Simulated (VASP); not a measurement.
Runs of VASP 6.6.1 on Hf. The structure is that of space group Im-3m (No. 229), or close to it. The cells are those of the table. This isn't the form of Hf at room conditions, which is hcp.

```csv
task,cell,k mesh,gap on the mesh (eV),pressure (GPa)
relaxation of cell and atoms,"relaxed to 12 GPa from a = 2.822 Å, angles 109.5°, 1 atom",18 × 18 × 18,none,12.0
relaxation of cell and atoms,"relaxed to 30 GPa from a = 2.742 Å, angles 109.5°, 1 atom",18 × 18 × 18,none,30.0
relaxation of cell and atoms,"relaxed to 30 GPa from a = 2.822 Å, angles 109.5°, 1 atom",18 × 18 × 18,none,30.0
single point,"a = 3.126 Å, angles 109.5°, 1 atom",8 × 8 × 8,none,-9.7
relaxation of cell and atoms,"relaxed to 1e-06 GPa from a = 3.023 Å, angles 109.5°, 1 atom",18 × 18 × 18,none,0.0
single point,"a = 2.927 Å, angles 109.5°, 1 atom",18 × 18 × 18,none,11.8
relaxation of cell and atoms,"relaxed to 1e-06 GPa from a = 2.927 Å, angles 109.5°, 1 atom",18 × 18 × 18,none,0.0
single point,"a = 2.607 Å, angles 109.5°, 1 atom",18 × 18 × 18,none,(a)
relaxation of cell and atoms,"relaxed to 75 GPa from a = 2.742 Å, angles 109.5°, 1 atom",18 × 18 × 18,none,75.0
relaxation of cell and atoms,"relaxed to 100 GPa from a = 2.607 Å, angles 109.5°, 1 atom",18 × 18 × 18,none,100.0
relaxation of cell and atoms,"relaxed to 50 GPa from a = 2.742 Å, angles 109.5°, 1 atom",18 × 18 × 18,none,50.0
relaxation of cell and atoms,"relaxed to 100 GPa from a = 2.666 Å, angles 109.5°, 1 atom",18 × 18 × 18,none,100.0
```

Alike in all rows: level PBEsol; potentials or basis VASP PAW PBE potentials, release 64 (Hf_pv); no spin polarisation; cutoff (eV) 500; smearing gaussian 0.1 eV.

Fill in the values left out.

(a) 99.3.

Caveats: the PAW data sets were made with another functional, which shifts forces and pressure a little; spin-orbit coupling is left out, which moves the levels of the heavy elements; the cell is relaxed towards a set pressure, so the run minimises the enthalpy, not the energy (at least some runs); the cell stands under pressure (at least some runs); the cell stands under tension (at least some runs).

A k mesh can miss the band edges, and the runs leave out spin-orbit coupling on Hf.

A gap of «none» marks levels without a gap at the run's occupations.

Wall time of the runs: PBEsol single point (3 runs), 5.9 to 21 s each; PBEsol cell relaxation (9 runs), 32 s to 2.9 min each. They ran on one MPI rank of various AMD EPYC and Intel Xeon processors. Launch command: `mpirun -np 1 vasp_std > vasp.out`. Each time covers all that its run computed. The hosts were shared, so the times are rough.
